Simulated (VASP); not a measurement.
Wanted: the native input for a VASP 6.6.1 run.

```
Task                   : single point
Functional             : r2SCAN
Dispersion             : rVV10
Potentials or basis    : VASP PAW PBE potentials, release 64 (Zr_sv, O)
Cutoff                 : 660 eV
k mesh                 : 8 × 8 × 8
Occupations            : gaussian, width 0.02 eV
Spin                   : no spin polarisation
Dipole correction      : no
Further INCAR settings : ALGO = Normal; EDIFF = 1e-06; NBANDS = 19
```

Crystal: ZrO2.

```
CELL_PARAMETERS angstrom
0.00000 2.53937 2.53937
2.53937 0.00000 2.53937
2.53937 2.53937 0.00000
ATOMIC_POSITIONS crystal
Zr 0.00000 0.00000 0.00000
O 0.25000 0.25000 0.25000
O 0.75000 0.75000 0.75000
```

These files were run (other wordings do the same):

POSCAR

```
ZrO2
1.0
    0.0000000000      2.5393728879      2.5393728879
    2.5393728879      0.0000000000      2.5393728879
    2.5393728879      2.5393728879      0.0000000000
Zr O
1 2
Direct
    0.0000000000      0.0000000000      0.0000000000
    0.2500000000      0.2500000000      0.2500000000
    0.7500000000      0.7500000000      0.7500000000
```

INCAR.step1

```
SYSTEM = ZrO2
PREC     = Accurate       ! precision mode
ENCUT    = 660            ! plane-wave cutoff, eV
ISMEAR   = 0              ! smearing method
SIGMA    = 0.02           ! smearing width, eV
LREAL    = .FALSE.        ! projectors in reciprocal space
LASPH    = .TRUE.         ! aspherical terms in the spheres
NELM     = 120            ! most SCF steps
NBANDS   = 19             ! bands
GGA      = PE             ! functional
ALGO     = Normal         ! electronic algorithm
EDIFF    = 1E-5           ! SCF threshold, eV
LWAVE    = .TRUE.         ! write WAVECAR
LCHARG   = .FALSE.        ! write CHGCAR
GGA_COMPAT= .FALSE.
```

INCAR.step2

```
SYSTEM = ZrO2
PREC     = Accurate       ! precision mode
ENCUT    = 660            ! plane-wave cutoff, eV
EDIFF    = 1E-6           ! SCF threshold, eV
ISMEAR   = 0              ! smearing method
SIGMA    = 0.02           ! smearing width, eV
LREAL    = .FALSE.        ! projectors in reciprocal space
LASPH    = .TRUE.         ! aspherical terms in the spheres
NELM     = 120            ! most SCF steps
ALGO     = Normal         ! electronic algorithm
ISIF     = 2              ! what is computed and relaxed
LWAVE    = .FALSE.        ! write WAVECAR
LCHARG   = .FALSE.        ! write CHGCAR
METAGGA  = R2SCAN         ! meta-GGA
LMIXTAU  = .TRUE.       
LUSE_VDW = .TRUE.       
IVDW_NL  = 2            
BPARAM   = 11.95        
CPARAM   = 0.0093       
NBANDS   = 19             ! bands
ISTART   = 1            
GGA_COMPAT= .FALSE.
```

KPOINTS

```
regular mesh
0
G
  8 8 8
  0 0 0
```

Potentials or basis: VASP PAW PBE potentials, release 64 (Zr_sv, O).

Command:

```console
$ cat potpaw_PBE.64/Zr_sv/POTCAR potpaw_PBE.64/O/POTCAR > POTCAR
$ cp INCAR.step1 INCAR
$ mpirun -np 1 vasp_std > vasp.out
$ cp INCAR.step2 INCAR
$ mpirun -np 1 vasp_std > vasp.out
```

It gave:

```yaml
Pressure: 0.2 GPa
Band_gap_on_the_k_mesh: 3.88 eV (least direct gap 4.27 eV)
```

Caveat: the PAW data sets were made with another functional, which shifts forces and pressure a little.

Run time: 98 s on 1 thread of Intel(R) Xeon(R) Platinum 8375C CPU @ 2.90GHz (Ice Lake), on a shared host, peak memory 0.29 GiB.
